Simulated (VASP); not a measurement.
Here is a VASP 6.6.1 calculation.

INCAR

```
PREC = Accurate ; ENCUT = 630
EDIFF = 1E-6 ; ISMEAR = -1
SIGMA = 0.02 ; LREAL = F
LASPH = T ; NELM = 200
ALGO = Normal ; ISIF = 2
LWAVE = F ; LCHARG = T
MAGMOM = 0 0 0 0 0 0 ; LORBIT = 11
LSORBIT = T ; GGA_COMPAT = F
LORBMOM = T ; LMAXMIX = 4
GGA = PE ; LVHAR = T
NBANDS = 38
```

The input KPOINTS:

```
regular mesh
0
Gamma
  8 8 8
```

The input POSCAR:

```
AgBr
1.0
    0.0000000000      2.8927622870      2.8927622870
    2.8927622870      0.0000000000      2.8927622870
    2.8927622870      2.8927622870      0.0000000000
Ag Br
1 1
Direct
    0.0000000000      0.0000000000      0.0000000000
    0.5000000000      0.5000000000      0.5000000000
```

Potentials or basis: VASP PAW PBE potentials, release 64 (Ag_sv_GW, Br).

Launch:

```console
$ cat potpaw_PBE.64/Ag_sv_GW/POTCAR potpaw_PBE.64/Br/POTCAR > POTCAR
$ mpirun -np 1 vasp_ncl > vasp.out
```

Task: Estimate the net moment.

Result: 0.00 μB per cell.

Task: Estimate the pressure.

Result: 1.0 GPa.

Moments on the atoms (μB; x, y, z):
```
Ag  0.00 0.00 0.00
Br  0.00 0.00 0.00
```

Cost: the PBE single point with spin-orbit coupling behind this (2 atoms in its input) took 3.2 min of wall time on one MPI rank of Intel Xeon Platinum 8259CL (Skylake/Cascade Lake). The host was shared, so the time is rough.
